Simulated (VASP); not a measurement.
# MgSi24 in VASP: single point with LDA

Aim: the single point of MgSi24 with LDA.

Program: VASP 6.6.1. These are calculated values, not measurements. Logs are shortened: lines on timing, memory, paths and dates and some standing lists are left out, and cuts for length are marked.

## 1. The cell of the first run

The cell holds a slab with vacuum, 25 atoms: a = 7.603 Å, b = 7.603 Å, c = 22.452 Å, α = 90.00°, β = 90.00°, γ = 120.00°.

## 2. Single point, LDA

The input, INCAR:

```
SYSTEM = MgSi24
PREC = Accurate
ENCUT = 520
EDIFF = 1E-6
ISMEAR = 0
SIGMA = 0.05
LREAL = Auto
LASPH = .True.
NELM = 80
ALGO = Normal
ISIF = 2
LWAVE = .False.
LCHARG = .True.
LDIPOL = .True.
IDIPOL = 3
DIPOL = 0.5 0.5 0.345
LELF = .True.
LVHAR = .True.
LVACPOTAV = .True.
NBANDS = 67
```

The input, KPOINTS:

```
Automatic mesh
0
Gamma
  6 6 1
  0 0 0
```

The input, POSCAR:

```
MgSi24
1.0
    7.6033702666      0.0000000000      0.0000000000
   -3.8016851333      6.5847118052      0.0000000000
    0.0000000000      0.0000000000     22.4524755747
Si Mg
24 1
Direct
    0.3333333333      0.1666666667      0.1781540742
    0.3333333333      0.6666666666      0.1781540742
    0.8333333333      0.1666666667      0.1781540742
    0.8333333333      0.6666666667      0.1781540742
    0.1666666667      0.3333333334      0.2134654946
    0.1666666667      0.8333333333      0.2134654946
    0.6666666667      0.3333333334      0.2134654946
    0.6666666667      0.8333333333      0.2134654946
    0.1666666667      0.3333333334      0.3181986290
    0.1666666667      0.8333333333      0.3181986290
    0.6666666667      0.3333333334      0.3181986290
    0.6666666667      0.8333333333      0.3181986290
    0.3333333333      0.1666666667      0.3520754171
    0.3333333333      0.6666666666      0.3520754171
    0.8333333333      0.1666666667      0.3520754171
    0.8333333333      0.6666666667      0.3520754171
    0.3333333333      0.1666666667      0.4580766846
    0.3333333333      0.6666666666      0.4580766846
    0.8333333333      0.1666666667      0.4580766846
    0.8333333333      0.6666666667      0.4580766846
    0.1666666667      0.3333333334      0.4878070366
    0.1666666667      0.8333333333      0.4878070366
    0.6666666667      0.3333333334      0.4878070366
    0.6666666667      0.8333333333      0.4878070366
    0.3333333333      0.4166666666      0.5869328801
```

Potentials or basis: VASP PAW LDA potentials, release 64 (Si, Mg).

On the command line:

```bash
$ cat potpaw_LDA.64/Si/POTCAR potpaw_LDA.64/Mg/POTCAR > POTCAR
$ mpirun -np 1 vasp_std > vasp.out
```

OUTCAR:

```text
SYSTEM = MgSi24
   PREC = Accurate
   ENCUT = 520
   EDIFF = 1E-6
   ISMEAR = 0
   LREAL = Auto
   LASPH = .True.
   NELM = 80
   ISIF = 2

 ion  position               nearest neighbor table
   1  0.333  0.167  0.178-   5 2.33   6 2.33   7 2.33
   2  0.333  0.667  0.178-   5 2.33   6 2.33   8 2.33
   3  0.833  0.167  0.178-   7 2.33   8 2.33   5 2.33
   4  0.833  0.667  0.178-   8 2.33   7 2.33   6 2.33
   5  0.167  0.333  0.213-   2 2.33   1 2.33   3 2.33   9 2.35
   6  0.167  0.833  0.213-   2 2.33   1 2.33   4 2.33  10 2.35
   7  0.667  0.333  0.213-   4 2.33   3 2.33   1 2.33  11 2.35
   8  0.667  0.833  0.213-   4 2.33   3 2.33   2 2.33  12 2.35
   9  0.167  0.333  0.318-  14 2.32  13 2.32  15 2.32   5 2.35
  10  0.167  0.833  0.318-  14 2.32  13 2.32  16 2.32   6 2.35
[... 9 lines left out ...]
  20  0.833  0.667  0.458-  24 2.29  23 2.29  22 2.29  16 2.38
  21  0.167  0.333  0.488-  18 2.29  17 2.29  19 2.29  25 2.48
  22  0.167  0.833  0.488-  18 2.29  17 2.29  20 2.29
  23  0.667  0.333  0.488-  20 2.29  19 2.29  17 2.29
  24  0.667  0.833  0.488-  20 2.29  19 2.29  18 2.29
  25  0.333  0.417  0.587-  21 2.48

  LATTYP: Found a hexagonal cell.
 ALAT       =     7.6033702666
 C/A-ratio  =     2.9529635921

  Lattice vectors:

 A1 = (   7.6033702666,   0.0000000000,   0.0000000000)
 A2 = (  -3.8016851333,   6.5847118052,   0.0000000000)
 A3 = (   0.0000000000,   0.0000000000,  22.4524755747)

Analysis of symmetry for initial positions (statically):
=====================================================================
 Subroutine PRICEL returns:
 Original cell was already a primitive cell.

 Routine SETGRP: Setting up the symmetry group for a
 hexagonal supercell.

 Subroutine GETGRP returns: Found  2 space group operations
 (whereof  1 operations were pure point group operations)
 out of a pool of 24 trial point group operations.

The static configuration has the point symmetry C_1 .
 The point group associated with its full space group is C_1h.

Analysis of symmetry for dynamics (positions and initial velocities):
=====================================================================
 Subroutine PRICEL returns:
 Original cell was already a primitive cell.

 Routine SETGRP: Setting up the symmetry group for a
 hexagonal supercell.

 Subroutine GETGRP returns: Found  2 space group operations
 (whereof  1 operations were pure point group operations)
 out of a pool of 24 trial point group operations.

The dynamic configuration has the point symmetry C_1 .
 The point group associated with its full space group is C_1h.

 Subroutine INISYM returns: Found  2 space group operations
 (whereof  1 operations are pure point group operations),
 and found     1 'primitive' translations

----------------------------------------------------------------------------------------

                                     Primitive cell

  volume of cell :    1124.1057

  direct lattice vectors                    reciprocal lattice vectors
     7.603370267  0.000000000  0.000000000     0.131520624  0.075933468  0.000000000
    -3.801685133  6.584711805  0.000000000     0.000000000  0.151866935  0.000000000
     0.000000000  0.000000000 22.452475575     0.000000000  0.000000000  0.044538519

  length of vectors
     7.603370267  7.603370267 22.452475575     0.151866935  0.151866935  0.044538519

  position of ions in fractional coordinates (direct lattice)
     0.333333333  0.166666667  0.178154074
     0.333333333  0.666666667  0.178154074
     0.833333333  0.166666667  0.178154074
     0.833333333  0.666666667  0.178154074
     0.166666667  0.333333333  0.213465495
     0.166666667  0.833333333  0.213465495
[... 17 lines left out ...]
     0.666666667  0.833333333  0.487807037
     0.333333333  0.416666667  0.586932880

  ion indices of the primitive-cell ions
   primitive index   ion index
                 1           1
                 2           2
                 3           3
                 4           4
                 5           5
                 6           6
[... 17 lines left out ...]
                24          24
                25          25

----------------------------------------------------------------------------------------

 KPOINTS: Automatic mesh

Automatic generation of k-mesh.
 Grid dimensions read from file:
 generate k-points for:    6    6    1

 Generating k-lattice:

  Cartesian coordinates                     Fractional coordinates (reciprocal lattice)
     0.021920104  0.012655578  0.000000000     0.166666667  0.000000000  0.000000000
     0.000000000  0.025311156  0.000000000     0.000000000  0.166666667  0.000000000
     0.000000000  0.000000000  0.044538519     0.000000000  0.000000000  1.000000000

  Length of vectors
     0.025311156  0.025311156  0.044538519

  Shift w.r.t. Gamma in fractional coordinates (k-lattice)
     0.000000000  0.000000000  0.000000000

 Subroutine IBZKPT returns following result:
 ===========================================

 Found     13 irreducible k-points:

 Following reciprocal coordinates:
            Coordinates               Weight
  0.000000  0.000000  0.000000      1.000000
  0.166667  0.000000  0.000000      2.000000
  0.000000  0.166667  0.000000      4.000000
  0.333333  0.000000  0.000000      2.000000
  0.000000  0.333333  0.000000      4.000000
  0.500000  0.000000  0.000000      1.000000
  0.000000  0.500000  0.000000      2.000000
  0.166667  0.166667  0.000000      4.000000
 -0.166667  0.333333  0.000000      2.000000
  0.333333  0.166667  0.000000      4.000000
 -0.166667  0.500000  0.000000      4.000000
  0.500000  0.333333  0.000000      4.000000
  0.333333  0.333333  0.000000      2.000000
   k-points           NKPTS =     13   k-points in BZ     NKDIM =     13   number of bands    NBANDS=     67
   number of dos      NEDOS =    301   number of ions     NIONS =     25
   total plane-waves  NPLWV = 604800
   dimension x,y,z NGX =    60 NGY =   60 NGZ =  168
   dimension x,y,z NGXF=   120 NGYF=  120 NGZF=  336
   ions per type =              24   1
   NGX,Y,Z   is equivalent  to a cutoff of  13.12, 13.12, 12.44 a.u.
   NGXF,Y,Z  is equivalent  to a cutoff of  26.24, 26.24, 24.88 a.u.
 SYSTEM =  MgSi24
   PREC   = accura    normal or accurate (medium, high low for compatibility)
   ISTART =      0    job   : 0-new  1-cont  2-samecut
   ICHARG =      2    charge: 1-file 2-atom 10-const
   ISPIN  =      1    spin polarized calculation?
   LNONCOLLINEAR =      F non collinear calculations
   LSORBIT =      F    spin-orbit coupling
   LASPH  =      T    aspherical Exc in radial PAW
   ENCUT  =  520.0 eV  38.22 Ry    6.18 a.u.  14.14 14.14 41.75*2*pi/ulx,y,z
   NELM   =     80;   NELMIN=  2; NELMDL= -5     # of ELM steps
   EDIFF  = 0.1E-05   stopping-criterion for ELM
   LREAL  =      T    real-space projection
   EDIFFG = 0.1E-04   stopping-criterion for IOM
   NSW    =      0    number of steps for IOM
   IBRION =     -1    ionic relax: 0-MD 1-quasi-New 2-CG
   NFREE  =      0    steps in history (QN), initial steepest desc. (CG)
   ISIF   =      2    stress and relaxation
   ISYM   =      2    0-nonsym 1-usesym 2-fastsym
   POTIM  = 0.5000    time-step for ionic-motion
   TEBEG  =    0.0;   TEEND  =   0.0 temperature during run
   PSTRESS=    0.0 pullay stress
   NELECT =      98.0000    total number of electrons
   NUPDOWN=      -1.0000    fix difference up-down
   EMIN   =  10.00;   EMAX   =-10.00  energy-range for DOS
   EFERMI =   0.00;   METHOD = LEGACY
   ISMEAR =     0;   SIGMA  =   0.05  broadening in eV -4-tet -1-fermi 0-gaus
   EFERMI_NEDOS =   21; number of points for ismear=-14 and -15
   IALGO  =     38    algorithm
   IMIX   =      4    mixing-type and parameters
     AMIX     =   0.40;   BMIX     =  1.00
     AMIX_MAG =   1.60;   BMIX_MAG =  1.00
  volume/ion in A,a.u.               =      44.96       303.43
  Fermi-wavevector in a.u.,A,eV,Ry     =   0.725907  1.371766  7.169472  0.526941
  Thomas-Fermi vector in A             =   1.816747
   LORBIT       =      0    0 simple, 1 ext, 2 COOP (PROOUT), +10 PAW based schemes
   GGA     = CA    functional components
   LHFCALC =     F    Hartree Fock is set to
   AEXX    =    0.0000 exact exchange contribution
   IVDW    =     0    specifies the selected vdW correction
   LEPSILON=     F    determine dielectric tensor
   LRPA    =     F    only Hartree local field effects (RPA)
 non-spin polarized calculation
 Gauss-broadening in eV      SIGMA  =   0.05
  energy-cutoff  :      520.00
  volume of cell :     1124.11
 maximum number of plane-waves:     30372
 NGX is ok and might be reduce to    60

 dipolmoment           0.000000      0.000000      0.952248 electrons x Angstroem

 number of electron      97.9999999 magnetization

 dipolmoment           0.000000      0.000000     -0.373158 electrons x Angstroem

 Free energy of the ion-electron system (eV)
  ---------------------------------------------------
  ext. energy  EPLUGINS =         0.00000000
  ---------------------------------------------------
  free energy    TOTEN  =      -133.94150787 eV

  energy without entropy =     -133.92060788  energy(sigma->0) =     -133.93105788

 E-fermi :   0.1204     XC(G=0):  -5.0492

 val. band max:        0.1149787732   @ k =   0.3333   0.3333   0.0000
 cond. band min:       0.1302784874   @ k =   0.5000   0.0000   0.0000
 fundamental gap:      0.0152997142
 Fermi energy:         0.1204244642

 k-point     1 :       0.0000    0.0000    0.0000
  band No.  band energies     occupation
      1     -11.7796      2.00000
      2     -10.9893      2.00000
      3     -10.0148      2.00000
      4      -9.5545      2.00000
      5      -9.5444      2.00000
      6      -9.5396      2.00000
[... 53 lines left out ...]
     60       1.5753      0.00000
     61       1.8962      0.00000

 k-point     2 :       0.1667    0.0000    0.0000
  band No.  band energies     occupation
      1     -11.6971      2.00000
      2     -10.9070      2.00000
      3      -9.9428      2.00000
      4      -9.8991      2.00000
      5      -9.5925      2.00000
      6      -9.5923      2.00000
[... 701 lines left out ...]
      4     -10.0867      2.00000
      5     -10.0032      2.00000
      6      -9.9768      2.00000
[... 53 lines left out ...]
     60       3.0480      0.00000
     61       3.1189      0.00000
 [bands above 61 left out]

------------------------ aborting loop because EDIFF is reached ----------------------------------------

  FORCE on cell =-STRESS in cart. coord.  units (eV):
  Direction    XX          YY          ZZ          XY          YZ          ZX
  --------------------------------------------------------------------------------------
  -------------------------------------------------------------------------------------
  Total        0.8165098      0.6688653      1.6791951      0.1278639      0.6517589      1.1288796
  in kB        1.1637637      0.9533274      2.3933411      0.1822432      0.9289458      1.6089815
  external PRESSURE =       1.5034774 kB  Pullay stress =       0.0000000 kB

 VOLUME and BASIS-vectors are now :
 -----------------------------------------------------------------------------
  energy-cutoff  :      520.00
  volume of cell :     1124.11
      direct lattice vectors                 reciprocal lattice vectors
     7.603370267  0.000000000  0.000000000     0.131520624  0.075933468  0.000000000
    -3.801685133  6.584711805  0.000000000     0.000000000  0.151866935  0.000000000
     0.000000000  0.000000000 22.452475575     0.000000000  0.000000000  0.044538519

 POSITION                                       TOTAL-FORCE (eV/Angst)
 -----------------------------------------------------------------------------------
      1.90084      1.09745      4.00000         0.007085     -0.023612      0.597627
     -0.00000      4.38981      4.00000        -0.016907      0.017942      0.597627
      5.70253      1.09745      4.00000        -0.013196     -0.007619      0.551561
      3.80169      4.38981      4.00000         0.035243      0.020347      0.367360
      0.00000      2.19490      4.79283        -0.029435     -0.016994     -0.772821
     -1.90084      5.48726      4.79283        -0.047745     -0.027566     -0.635780
[... 17 lines left out ...]
      1.90084      5.48726     10.95248        -0.076469     -0.236966      0.535185
      0.95042      2.74363     13.17810         0.584279      0.337334     -0.000166
 -----------------------------------------------------------------------------------
    total drift:                                0.000288      0.000166     -0.032135

  FREE ENERGIE OF THE ION-ELECTRON SYSTEM (eV)
  ---------------------------------------------------
  free  energy   TOTEN  =      -133.9415078725 eV

  energy  without entropy=     -133.9206078824  energy(sigma->0) =     -133.93105788

 vacuum level on the upper side and lower side of the slab         3.716         5.066
```

It took 85 min on 1 thread of Intel Xeon 8259CL, shared host; peak memory 1.1 GiB.

What came out:

| Quantity | Value |
| --- | --- |
| Free energy | -133.9415 eV |
| Largest force | 0.774 eV/Å |
| Band gap on the k mesh | zero (bands 49 and 50 overlap by 0.01 eV) |

Forces on the atoms (eV/Å):
```
Si   0.007 -0.024  0.598
Si  -0.017  0.018  0.598
Si  -0.013 -0.008  0.552
Si   0.035  0.020  0.367
Si  -0.029 -0.017 -0.773
Si  -0.048 -0.028 -0.636
Si   0.015  0.041 -0.738
Si   0.043 -0.008 -0.738
Si   0.001  0.000  0.130
Si   0.042  0.024  0.110
Si  -0.001 -0.012  0.155
Si  -0.011  0.005  0.155
Si   0.027 -0.040  0.005
Si  -0.022  0.043  0.005
Si  -0.029 -0.017  0.019
Si   0.036  0.021 -0.048
Si   0.206 -0.097 -0.355
Si   0.019  0.227 -0.355
Si  -0.166 -0.096 -0.110
Si   0.025  0.014 -0.199
Si  -0.371 -0.214 -0.051
Si  -0.012 -0.007  0.239
Si  -0.243  0.052  0.535
Si  -0.076 -0.237  0.535
Mg   0.584  0.337  0.000
```
